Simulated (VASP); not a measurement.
Wanted: the native input for a VASP 6.6.1 run.

```yaml
Task: single point
Functional: PBE
Potentials_or_basis: VASP PAW PBE potentials, release 64 (Ac, C)
Cutoff: 600 eV
k_mesh: 6 × 6 × 6
Occupations: gaussian, width 0.1 eV
Spin: no spin polarisation
Dipole_correction: no
Further_INCAR_settings: ALGO = Normal; EDIFF = 1e-06; NBANDS = 14
```

The structure of AcC lies in POSCAR:

```
AcC
1.0
    0.0000000000      3.0452732434      3.0452732434
    3.0452732434      0.0000000000      3.0452732434
    3.0452732434      3.0452732434      0.0000000000
Ac C
1 1
Direct
    0.0000000000      0.0000000000      0.0000000000
    0.2500000000      0.2500000000      0.2500000000
```

These files were run (other wordings do the same):

INCAR

```
PREC = Accurate
ENCUT = 600
EDIFF = 1E-6
ISMEAR = 0
SIGMA = 0.1
LREAL = F
LASPH = T
NELM = 200
ALGO = Normal
ISIF = 2
LWAVE = F
LCHARG = F
GGA = PE
NBANDS = 14
GGA_COMPAT = F
LMAXMIX = 6
```

KPOINTS

```
regular mesh
0
Gamma
  6 6 6
```

Potentials or basis: VASP PAW PBE potentials, release 64 (Ac, C).

Run with:

```sh
$ cat potpaw_PBE.64/Ac/POTCAR potpaw_PBE.64/C/POTCAR > POTCAR
$ mpirun -np 1 vasp_std > vasp.out
```

It gave:

```yaml
Pressure: -1.9 GPa
Band_gap_on_the_k_mesh: zero (an odd number of electrons rules out a gap without spin polarisation)
```

Caveat: spin-orbit coupling is left out, which moves the levels of the heavy elements; an odd number of electrons without spin polarisation forces a metal; a magnetic or distorted state may lie lower.

Run time: 11 s on 1 thread of Intel(R) Xeon(R) 6975P-C (Granite Rapids), on a shared host, peak memory 0.22 GiB.
